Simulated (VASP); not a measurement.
# Rb (Im-3m) in VASP: notebook

Rb is run at these levels: PBEsol; tasks: single point.

Program: VASP 6.6.1. These are calculated values, not measurements. Logs are shortened: lines on timing, memory, paths and dates and some standing lists are left out, and cuts for length are marked.

**1. The cell of the first run**

It takes space group Im-3m (No. 229, cubic). The conventional cell has a = 5.600 Å, b = 5.600 Å, c = 5.600 Å, α = 90.00°, β = 90.00°, γ = 90.00°.

**2. Single point, PBEsol**

File INCAR:

```
SYSTEM = Rb
ALGO = Normal
EDIFF = 1E-6
ENCUT = 500
GGA = PS
GGA_COMPAT = .False.
ISIF = 2
ISMEAR = -1
LASPH = .True.
LCHARG = .False.
LREAL = .False.
LWAVE = .False.
NBANDS = 10
NELM = 120
PREC = Accurate
SIGMA = 0.05
```

File KPOINTS:

```
k-points
0
Gamma
  10 10 10
  0 0 0
```

File POSCAR:

```
Rb
1.0
   -2.8000000000      2.8000000000      2.8000000000
    2.8000000000     -2.8000000000      2.8000000000
    2.8000000000      2.8000000000     -2.8000000000
Rb
1
Direct
    0.0000000000      0.0000000000      0.0000000000
```

Potentials or basis: VASP PAW PBE potentials, release 64 (Rb_sv).

Run with:

```
$ cat potpaw_PBE.64/Rb_sv/POTCAR > POTCAR
$ mpirun -np 1 vasp_std > vasp.out
```

OUTCAR:

```text
SYSTEM = Rb
   EDIFF = 1E-6
   ENCUT = 500
   GGA = PS
   ISIF = 2
   ISMEAR = -1
   LASPH = .True.
   LREAL = .False.
   NELM = 120
   PREC = Accurate

 ion  position               nearest neighbor table
   1  0.000  0.000  0.000-

  LATTYP: Found a body centered cubic cell.
 ALAT       =     5.6000000000

  Lattice vectors:

 A1 = (  -2.8000000000,   2.8000000000,   2.8000000000)
 A2 = (   2.8000000000,  -2.8000000000,   2.8000000000)
 A3 = (   2.8000000000,   2.8000000000,  -2.8000000000)

Analysis of symmetry for initial positions (statically):
=====================================================================
 Subroutine PRICEL returns:
 Original cell was already a primitive cell.

 Routine SETGRP: Setting up the symmetry group for a
 body centered cubic supercell.

 Subroutine GETGRP returns: Found 48 space group operations
 (whereof 48 operations were pure point group operations)
 out of a pool of 48 trial point group operations.

The static configuration has the point symmetry O_h .

Analysis of symmetry for dynamics (positions and initial velocities):
=====================================================================
 Subroutine PRICEL returns:
 Original cell was already a primitive cell.

 Routine SETGRP: Setting up the symmetry group for a
 body centered cubic supercell.

 Subroutine GETGRP returns: Found 48 space group operations
 (whereof 48 operations were pure point group operations)
 out of a pool of 48 trial point group operations.

The dynamic configuration has the point symmetry O_h .

 Subroutine INISYM returns: Found 48 space group operations
 (whereof 48 operations are pure point group operations),
 and found     1 'primitive' translations

----------------------------------------------------------------------------------------

                                     Primitive cell

  volume of cell :      87.8080

  direct lattice vectors                    reciprocal lattice vectors
    -2.800000000  2.800000000  2.800000000     0.000000000  0.178571429  0.178571429
     2.800000000 -2.800000000  2.800000000     0.178571429  0.000000000  0.178571429
     2.800000000  2.800000000 -2.800000000     0.178571429  0.178571429  0.000000000

  length of vectors
     4.849742261  4.849742261  4.849742261     0.252538136  0.252538136  0.252538136

  position of ions in fractional coordinates (direct lattice)
     0.000000000  0.000000000  0.000000000
[... 78 lines left out ...]
   EDIFFG = 0.1E-04   stopping-criterion for IOM
   NSW    =      0    number of steps for IOM
   IBRION =     -1    ionic relax: 0-MD 1-quasi-New 2-CG
   NFREE  =      0    steps in history (QN), initial steepest desc. (CG)
   ISIF   =      2    stress and relaxation
   ISYM   =      2    0-nonsym 1-usesym 2-fastsym
   POTIM  = 0.5000    time-step for ionic-motion
   TEBEG  =    0.0;   TEEND  =   0.0 temperature during run
   PSTRESS=    0.0 pullay stress
   NELECT =       9.0000    total number of electrons
   NUPDOWN=      -1.0000    fix difference up-down
   EMIN   =  10.00;   EMAX   =-10.00  energy-range for DOS
   EFERMI =   0.00;   METHOD = LEGACY
   ISMEAR =    -1;   SIGMA  =   0.05  broadening in eV -4-tet -1-fermi 0-gaus
   EFERMI_NEDOS =   21; number of points for ismear=-14 and -15
   IALGO  =     38    algorithm
   IMIX   =      4    mixing-type and parameters
     AMIX     =   0.40;   BMIX     =  1.00
     AMIX_MAG =   1.60;   BMIX_MAG =  1.00
  volume/ion in A,a.u.               =      87.81       592.56
  Fermi-wavevector in a.u.,A,eV,Ry     =   0.766145  1.447804  7.986323  0.586978
  Thomas-Fermi vector in A             =   1.866420
   LORBIT       =      0    0 simple, 1 ext, 2 COOP (PROOUT), +10 PAW based schemes
   GGA     = PS    functional components
   LHFCALC =     F    Hartree Fock is set to
   AEXX    =    0.0000 exact exchange contribution
   IVDW    =     0    specifies the selected vdW correction
   LEPSILON=     F    determine dielectric tensor
   LRPA    =     F    only Hartree local field effects (RPA)
 non-spin polarized calculation
  energy-cutoff  :      500.00
  volume of cell :       87.81
 maximum number of plane-waves:      2258
   NGX = 17   NGY = 17   NGZ = 17

 number of electron       9.0000000 magnetization

 Free energy of the ion-electron system (eV)
  ---------------------------------------------------
  ext. energy  EPLUGINS =         0.00000000
  ---------------------------------------------------
  free energy    TOTEN  =        -1.02588782 eV

  energy without entropy =       -1.01652574  energy(sigma->0) =       -1.02120678

 E-fermi :   0.0261     XC(G=0):  -5.6104

 val. band max:        0.0253953072   @ k =  -0.3000   0.4000   0.2000
 cond. band min:       0.1085256273   @ k =  -0.4000   0.4000   0.2000
 fundamental gap:      0.0831303200
 Fermi energy:         0.0260921105

 k-point     1 :       0.0000    0.0000    0.0000
  band No.  band energies     occupation
      1     -28.8123      2.00000
      2     -12.8555      2.00000
      3     -12.8555      2.00000
      4     -12.8555      2.00000
      5      -1.9979      2.00000
      6       3.7385      0.00000
      7       3.7385      0.00000
      8       3.7385      0.00000
      9       4.7101      0.00000
     10       4.7101      0.00000
[... 287 lines left out ...]
 k-point    24 :      -0.3000    0.3000    0.1000
  band No.  band energies     occupation
      1     -28.8086      2.00000
      2     -12.9262      2.00000
      3     -12.8831      2.00000
      4     -12.8637      2.00000
      5      -0.8610      2.00000
      6       2.1589      0.00000
      7       2.9498      0.00000
      8       3.8347      0.00000
      9       4.7166      0.00000
     10       5.1540      0.00000

 [... further k-points ...]

------------------------ aborting loop because EDIFF is reached ----------------------------------------

  FORCE on cell =-STRESS in cart. coord.  units (eV):
  Direction    XX          YY          ZZ          XY          YZ          ZX
  --------------------------------------------------------------------------------------
  -------------------------------------------------------------------------------------
  Total       -0.0232973     -0.0232973     -0.0232973      0.0000000     -0.0000000      0.0000000
  in kB       -0.4250921     -0.4250921     -0.4250921      0.0000000     -0.0000000      0.0000000
  external PRESSURE =      -0.4250921 kB  Pullay stress =       0.0000000 kB

 VOLUME and BASIS-vectors are now :
 -----------------------------------------------------------------------------
  energy-cutoff  :      500.00
  volume of cell :       87.81
      direct lattice vectors                 reciprocal lattice vectors
    -2.800000000  2.800000000  2.800000000     0.000000000  0.178571429  0.178571429
     2.800000000 -2.800000000  2.800000000     0.178571429  0.000000000  0.178571429
     2.800000000  2.800000000 -2.800000000     0.178571429  0.178571429  0.000000000

 POSITION                                       TOTAL-FORCE (eV/Angst)
 -----------------------------------------------------------------------------------
      0.00000      0.00000      0.00000        -0.000000      0.000000      0.000000
 -----------------------------------------------------------------------------------
    total drift:                               -0.000000      0.000000      0.000000

  FREE ENERGIE OF THE ION-ELECTRON SYSTEM (eV)
  ---------------------------------------------------
  free  energy   TOTEN  =        -1.0258878246 eV

  energy  without entropy=       -1.0165257430  energy(sigma->0) =       -1.02120678
```

stdout:

```text
POSCAR found type information on POSCAR Rb
 POSCAR found :  1 types and       1 ions
 scaLAPACK will be used
 -----------------------------------------------------------------------------
|                                                                             |
|                                                                             |
|     You enforced a specific xc type in the INCAR file but a different       |
|     I HOPE YOU KNOW WHAT YOU ARE DOING!                                     |
|                                                                             |
 -----------------------------------------------------------------------------

 LDA part: xc-table for (Slater+PW92), standard interpolation
 POSCAR, INCAR and KPOINTS ok, starting setup
 FFT: planning ... GRIDC
 FFT: planning ... GRID_SOFT
 FFT: planning ... GRID
 WAVECAR not read
 entering main loop
```

It took 24 s on 1 thread of Intel Xeon 8481C, shared host; peak memory 0.21 GiB.

What came out:

| Item | Value |
| --- | --- |
| Free energy | -1.0259 eV |
| Pressure | 0.0 GPa |
| Band gap on the k mesh | zero (an odd number of electrons rules out a gap without spin polarisation) |

Levels at points of the mesh, in eV from the Fermi level:
| k point | band 3 | band 4 | band 5 | band 6 | band 7 | band 8 |
| --- | --- | --- | --- | --- | --- | --- |
| (0.00, 0.00, 0.00) | -12.88 | -12.88 | -2.02 | 3.71 | 3.71 | 3.71 |
| (0.50, 0.00, 0.00) | -12.92 | -12.88 | 0.23 | 0.80 | 2.59 | 4.34 |
| (0.50, 0.50, 0.50) | -12.96 | -12.96 | 1.24 | 1.24 | 3.33 | 3.33 |

Caveat: the PAW data sets were made with another functional, which shifts forces and pressure a little.

**3. Single point, PBEsol**

This run uses another cell than the first one, of 88.69 Å³/atom.

File INCAR:

```
  ALGO = Normal
  EDIFF = 1E-6
  ENCUT = 500
  GGA = PS
  GGA_COMPAT = False
  ISIF = 2
  ISMEAR = -1
  LASPH = True
  LCHARG = True
  LELF = True
  LREAL = False
  LVHAR = True
  LWAVE = False
  NBANDS = 10
  NELM = 120
  PREC = Accurate
  SIGMA = 0.05
```

File KPOINTS:

```
k-points
0
Gamma
  10 10 10
```

File POSCAR:

```
Rb
1.0
   -2.8093023939      2.8093023939      2.8093023939
    2.8093023939     -2.8093023939      2.8093023939
    2.8093023939      2.8093023939     -2.8093023939
Rb
1
Direct
    0.0000000000      0.0000000000      0.0000000000
```

Potentials or basis: VASP PAW PBE potentials, release 64 (Rb_sv).

Run with:

```
$ cat potpaw_PBE.64/Rb_sv/POTCAR > POTCAR
$ mpirun -np 1 vasp_std > vasp.out
```

It took 27 s on 1 thread of Intel Xeon (Emerald Rapids), shared host; peak memory 0.21 GiB.

Results (log left out):

```yaml
Free_energy: -1.0256 eV
Pressure: -0.1 GPa
Band_gap_on_the_k_mesh: zero (an odd number of electrons rules out a gap without spin polarisation)
```

Levels at points of the mesh, in eV from the Fermi level:
| k point | band 1 | band 2 | band 3 | band 4 | band 5 | band 6 | band 7 | band 8 | band 9 | band 10 |
| --- | --- | --- | --- | --- | --- | --- | --- | --- | --- | --- |
| (0.00, 0.00, 0.00) | -28.84 | -12.89 | -12.89 | -12.89 | -2.01 | 3.70 | 3.70 | 3.70 | 4.67 | 4.67 |
| (0.50, 0.00, 0.00) | -28.84 | -12.99 | -12.92 | -12.89 | 0.23 | 0.80 | 2.59 | 4.31 | 5.24 | 5.30 |
| (0.50, 0.50, 0.50) | -28.83 | -12.96 | -12.96 | -12.96 | 1.25 | 1.25 | 3.31 | 3.31 | 3.31 | 4.94 |

Caveat: the PAW data sets were made with another functional, which shifts forces and pressure a little.

The gap in the log of VASP goes by the Fermi energy; the results here count the filled bands.